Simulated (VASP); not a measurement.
# Al6W (Fm-3m) in VASP: single point with PBE

Aim: the single point of Al6W with PBE.

Everything below comes from runs of VASP 6.6.1. Logs are shortened: lines on timing, memory, paths and dates and some standing lists are left out, and cuts for length are marked.

### Step 1. The cell of the first run

Symmetry: Fm-3m, No. 225, cubic system. The conventional cell has a = 8.912 Å, b = 8.912 Å, c = 8.912 Å, α = 90.00°, β = 90.00°, γ = 90.00°. Within 3.2 Å of Al (site symmetry 4mm) lie 1 W at 2.45 Å and 4 Al at 2.83 Å. W (site symmetry m-3m) has 6 Al at 2.45 Å within 3.2 Å.

The cell was generated, and may not be a known phase.

### Step 2. Single point, PBE

INCAR

```
SYSTEM = Al6W
PREC = Accurate ; ENCUT = 500
EDIFF = 1E-6 ; ISMEAR = 0
SIGMA = 0.2 ; LREAL = .False.
LASPH = .True. ; NELM = 120
ALGO = Normal ; ISIF = 2
LWAVE = .False. ; LCHARG = .True.
GGA = PE ; LELF = .True.
LVHAR = .True. ; NBANDS = 25
GGA_COMPAT = .False.
```

KPOINTS

```
regular mesh
0
Gamma
  4 4 4
  0 0 0
```

POSCAR

```
Al6W
1.0
    0.0000000000      4.4558717701      4.4558717701
    4.4558717701      0.0000000000      4.4558717701
    4.4558717701      4.4558717701      0.0000000000
Al W
6 1
Direct
    0.7248810628      0.2751189372      0.2751189372
    0.2751189372      0.7248810628      0.7248810628
    0.2751189372      0.7248810628      0.2751189372
    0.7248810628      0.2751189372      0.7248810628
    0.2751189372      0.2751189372      0.7248810628
    0.7248810628      0.7248810628      0.2751189372
    0.0000000000      0.0000000000      0.0000000000
```

Potentials or basis: VASP PAW PBE potentials, release 64 (Al, W_sv).

Launch:

```
cat potpaw_PBE.64/Al/POTCAR potpaw_PBE.64/W_sv/POTCAR > POTCAR
mpirun -np 1 vasp_std > vasp.out
```

OUTCAR:

```text
SYSTEM = Al6W
   PREC = Accurate
   ENCUT = 500
   EDIFF = 1E-6
   ISMEAR = 0
   LREAL = .False.
   LASPH = .True.
   NELM = 120
   ISIF = 2
   GGA = PE

 ion  position               nearest neighbor table
   1  0.725  0.275  0.275-   7 2.45   4 2.83   5 2.83   6 2.83   3 2.83
   2  0.275  0.725  0.725-   7 2.45   4 2.83   5 2.83   6 2.83   3 2.83
   3  0.275  0.725  0.275-   7 2.45   2 2.83   5 2.83   6 2.83   1 2.83
   4  0.725  0.275  0.725-   7 2.45   2 2.83   5 2.83   6 2.83   1 2.83
   5  0.275  0.275  0.725-   7 2.45   2 2.83   3 2.83   4 2.83   1 2.83
   6  0.725  0.725  0.275-   7 2.45   2 2.83   3 2.83   4 2.83   1 2.83
   7  0.000  0.000  0.000-   1 2.45   2 2.45   3 2.45   4 2.45   5 2.45   6 2.45

  LATTYP: Found a face centered cubic cell.
 ALAT       =     8.9117435402

  Lattice vectors:

 A1 = (   0.0000000000,   4.4558717701,   4.4558717701)
 A2 = (   4.4558717701,   0.0000000000,   4.4558717701)
 A3 = (   4.4558717701,   4.4558717701,   0.0000000000)

Analysis of symmetry for initial positions (statically):
=====================================================================
 Subroutine PRICEL returns:
 Original cell was already a primitive cell.

 Routine SETGRP: Setting up the symmetry group for a
 face centered cubic supercell.

 Subroutine GETGRP returns: Found 48 space group operations
 (whereof 48 operations were pure point group operations)
 out of a pool of 48 trial point group operations.

The static configuration has the point symmetry O_h .

Analysis of symmetry for dynamics (positions and initial velocities):
=====================================================================
 Subroutine PRICEL returns:
 Original cell was already a primitive cell.

 Routine SETGRP: Setting up the symmetry group for a
 face centered cubic supercell.

 Subroutine GETGRP returns: Found 48 space group operations
 (whereof 48 operations were pure point group operations)
 out of a pool of 48 trial point group operations.

The dynamic configuration has the point symmetry O_h .

 Subroutine INISYM returns: Found 48 space group operations
 (whereof 48 operations are pure point group operations),
 and found     1 'primitive' translations

----------------------------------------------------------------------------------------

                                     Primitive cell

  volume of cell :     176.9408

  direct lattice vectors                    reciprocal lattice vectors
     0.000000000  4.455871770  4.455871770    -0.112211488  0.112211488  0.112211488
     4.455871770  0.000000000  4.455871770     0.112211488 -0.112211488  0.112211488
     4.455871770  4.455871770  0.000000000     0.112211488  0.112211488 -0.112211488

  length of vectors
     6.301554289  6.301554289  6.301554289     0.194355998  0.194355998  0.194355998

  position of ions in fractional coordinates (direct lattice)
     0.724881063  0.275118937  0.275118937
     0.275118937  0.724881063  0.724881063
     0.275118937  0.724881063  0.275118937
     0.724881063  0.275118937  0.724881063
     0.275118937  0.275118937  0.724881063
     0.724881063  0.724881063  0.275118937
     0.000000000  0.000000000  0.000000000

  ion indices of the primitive-cell ions
   primitive index   ion index
                 1           1
                 2           2
                 3           3
                 4           4
                 5           5
                 6           6
                 7           7

----------------------------------------------------------------------------------------

 KPOINTS: regular mesh

Automatic generation of k-mesh.
 Grid dimensions read from file:
 generate k-points for:    4    4    4

 Generating k-lattice:

  Cartesian coordinates                     Fractional coordinates (reciprocal lattice)
    -0.028052872  0.028052872  0.028052872     0.250000000  0.000000000  0.000000000
     0.028052872 -0.028052872  0.028052872     0.000000000  0.250000000  0.000000000
     0.028052872  0.028052872 -0.028052872     0.000000000  0.000000000  0.250000000

  Length of vectors
     0.048588999  0.048588999  0.048588999

  Shift w.r.t. Gamma in fractional coordinates (k-lattice)
     0.000000000  0.000000000  0.000000000

 Subroutine IBZKPT returns following result:
 ===========================================

 Found      8 irreducible k-points:

 Following reciprocal coordinates:
            Coordinates               Weight
  0.000000  0.000000  0.000000      1.000000
  0.250000  0.000000  0.000000      8.000000
  0.500000  0.000000  0.000000      4.000000
  0.250000  0.250000  0.000000      6.000000
  0.500000  0.250000  0.000000     24.000000
 -0.250000  0.250000  0.000000     12.000000
  0.500000  0.500000  0.000000      3.000000
 -0.250000  0.500000  0.250000      6.000000
   k-points           NKPTS =      8   k-points in BZ     NKDIM =      8   number of bands    NBANDS=     25
   number of dos      NEDOS =    301   number of ions     NIONS =      7
   total plane-waves  NPLWV = 110592
   dimension x,y,z NGX =    48 NGY =   48 NGZ =   48
   dimension x,y,z NGXF=    96 NGYF=   96 NGZF=   96
   ions per type =               6   1
   NGX,Y,Z   is equivalent  to a cutoff of  12.66, 12.66, 12.66 a.u.
   NGXF,Y,Z  is equivalent  to a cutoff of  25.33, 25.33, 25.33 a.u.
 SYSTEM =  Al6W
   PREC   = accura    normal or accurate (medium, high low for compatibility)
   ISTART =      0    job   : 0-new  1-cont  2-samecut
   ICHARG =      2    charge: 1-file 2-atom 10-const
   ISPIN  =      1    spin polarized calculation?
   LNONCOLLINEAR =      F non collinear calculations
   LSORBIT =      F    spin-orbit coupling
   LASPH  =      T    aspherical Exc in radial PAW
   ENCUT  =  500.0 eV  36.75 Ry    6.06 a.u.  11.49 11.49 11.49*2*pi/ulx,y,z
   NELM   =    120;   NELMIN=  2; NELMDL= -5     # of ELM steps
   EDIFF  = 0.1E-05   stopping-criterion for ELM
   LREAL  =      F    real-space projection
   EDIFFG = 0.1E-04   stopping-criterion for IOM
   NSW    =      0    number of steps for IOM
   IBRION =     -1    ionic relax: 0-MD 1-quasi-New 2-CG
   NFREE  =      0    steps in history (QN), initial steepest desc. (CG)
   ISIF   =      2    stress and relaxation
   ISYM   =      2    0-nonsym 1-usesym 2-fastsym
   POTIM  = 0.5000    time-step for ionic-motion
   TEBEG  =    0.0;   TEEND  =   0.0 temperature during run
   PSTRESS=    0.0 pullay stress
   NELECT =      32.0000    total number of electrons
   NUPDOWN=      -1.0000    fix difference up-down
   EMIN   =  10.00;   EMAX   =-10.00  energy-range for DOS
   EFERMI =   0.00;   METHOD = LEGACY
   ISMEAR =     0;   SIGMA  =   0.20  broadening in eV -4-tet -1-fermi 0-gaus
   EFERMI_NEDOS =   21; number of points for ismear=-14 and -15
   IALGO  =     38    algorithm
   IMIX   =      4    mixing-type and parameters
     AMIX     =   0.40;   BMIX     =  1.00
     AMIX_MAG =   1.60;   BMIX_MAG =  1.00
  volume/ion in A,a.u.               =      25.28       170.58
  Fermi-wavevector in a.u.,A,eV,Ry     =   0.925796  1.749501 11.661539  0.857099
  Thomas-Fermi vector in A             =   2.051689
   LORBIT       =      0    0 simple, 1 ext, 2 COOP (PROOUT), +10 PAW based schemes
   GGA     = PE    functional components
   LHFCALC =     F    Hartree Fock is set to
   AEXX    =    0.0000 exact exchange contribution
   IVDW    =     0    specifies the selected vdW correction
   LEPSILON=     F    determine dielectric tensor
   LRPA    =     F    only Hartree local field effects (RPA)
 non-spin polarized calculation
 Gauss-broadening in eV      SIGMA  =   0.20
  energy-cutoff  :      500.00
  volume of cell :      176.94
 maximum number of plane-waves:      4573
 NGX is ok and might be reduce to    48

 number of electron      32.0000002 magnetization

 Free energy of the ion-electron system (eV)
  ---------------------------------------------------
  ext. energy  EPLUGINS =         0.00000000
  ---------------------------------------------------
  free energy    TOTEN  =       -30.58388936 eV

  energy without entropy =      -30.48491453  energy(sigma->0) =      -30.53440194

 E-fermi :   3.4452     XC(G=0):  -8.6423

 val. band max:        3.4258901991   @ k =  -0.2500   0.2500   0.0000
 cond. band min:       3.4712237758   @ k =   0.5000   0.0000   0.0000
 fundamental gap:      0.0453335767
 Fermi energy:         3.4451842581

 k-point     1 :       0.0000    0.0000    0.0000
  band No.  band energies     occupation
      1     -68.7696      2.00000
      2     -33.1260      2.00000
      3     -33.1260      2.00000
      4     -33.1260      2.00000
      5      -4.7281      2.00000
      6      -0.3687      2.00000
[... 17 lines left out ...]
     24       6.3459      0.00000
     25       8.8588      0.00000

 k-point     2 :       0.2500    0.0000    0.0000
  band No.  band energies     occupation
      1     -68.7696      2.00000
      2     -33.1260      2.00000
      3     -33.1260      2.00000
      4     -33.1260      2.00000
      5      -4.4495      2.00000
      6      -1.8085      2.00000
[... 17 lines left out ...]
     24       7.5131      0.00000
     25       8.3394      0.00000

 k-point     3 :       0.5000    0.0000    0.0000
  band No.  band energies     occupation
      1     -68.7696      2.00000
      2     -33.1260      2.00000
      3     -33.1260      2.00000
      4     -33.1260      2.00000
      5      -3.9574      2.00000
      6      -2.8014      2.00000
[... 104 lines left out ...]
 k-point     7 :       0.5000    0.5000    0.0000
  band No.  band energies     occupation
      1     -68.7696      2.00000
      2     -33.1260      2.00000
      3     -33.1260      2.00000
      4     -33.1260      2.00000
      5      -3.9214      2.00000
      6      -1.6632      2.00000
[... 17 lines left out ...]
     24       7.4155      0.00000
     25       7.4155      0.00000

 k-point     8 :      -0.2500    0.5000    0.2500
  band No.  band energies     occupation
      1     -68.7696      2.00000
      2     -33.1260      2.00000
      3     -33.1260      2.00000
      4     -33.1260      2.00000
      5      -3.8226      2.00000
      6      -2.2765      2.00000
[... 17 lines left out ...]
     24       6.9890      0.00000
     25       8.2751      0.00000

------------------------ aborting loop because EDIFF is reached ----------------------------------------

  FORCE on cell =-STRESS in cart. coord.  units (eV):
  Direction    XX          YY          ZZ          XY          YZ          ZX
  --------------------------------------------------------------------------------------
  -------------------------------------------------------------------------------------
  Total        0.5470985      0.5470985      0.5470985     -0.0000000      0.0000000     -0.0000000
  in kB        4.9539096      4.9539096      4.9539096     -0.0000000      0.0000000     -0.0000000
  external PRESSURE =       4.9539096 kB  Pullay stress =       0.0000000 kB

 VOLUME and BASIS-vectors are now :
 -----------------------------------------------------------------------------
  energy-cutoff  :      500.00
  volume of cell :      176.94
      direct lattice vectors                 reciprocal lattice vectors
     0.000000000  4.455871770  4.455871770    -0.112211488  0.112211488  0.112211488
     4.455871770  0.000000000  4.455871770     0.112211488 -0.112211488  0.112211488
     4.455871770  4.455871770  0.000000000     0.112211488  0.112211488 -0.112211488

 POSITION                                       TOTAL-FORCE (eV/Angst)
 -----------------------------------------------------------------------------------
      2.45179      4.45587      4.45587        -0.034749      0.000000      0.000000
      6.45995      4.45587      4.45587         0.034749      0.000000      0.000000
      4.45587      2.45179      4.45587         0.000000     -0.034749      0.000000
      4.45587      6.45995      4.45587         0.000000      0.034749      0.000000
      4.45587      4.45587      2.45179         0.000000      0.000000     -0.034749
      4.45587      4.45587      6.45995         0.000000      0.000000      0.034749
      0.00000      0.00000      0.00000         0.000000      0.000000      0.000000
 -----------------------------------------------------------------------------------
    total drift:                               -0.000000      0.000000      0.000000

  FREE ENERGIE OF THE ION-ELECTRON SYSTEM (eV)
  ---------------------------------------------------
  free  energy   TOTEN  =       -30.5838893560 eV

  energy  without entropy=      -30.4849145297  energy(sigma->0) =      -30.53440194
```

Run time: 55 s. Hardware: 1 thread of Intel Xeon 8481C, shared host; peak memory 0.32 GiB.

Results:

```
Free energy            : -30.5839 eV
Pressure               : 0.5 GPa
Largest force          : 0.035 eV/Å
Band gap on the k mesh : zero (bands 16 and 17 overlap by 1.12 eV)
```

Forces on the atoms (eV/Å):
```
Al  -0.035  0.000  0.000
Al   0.035  0.000  0.000
Al   0.000 -0.035  0.000
Al   0.000  0.035  0.000
Al   0.000  0.000 -0.035
Al   0.000  0.000  0.035
W    0.000  0.000  0.000
```

Caveat: spin-orbit coupling is left out, which moves the levels of the heavy elements.

The gap in the log of VASP goes by the Fermi energy; the results here count the filled bands.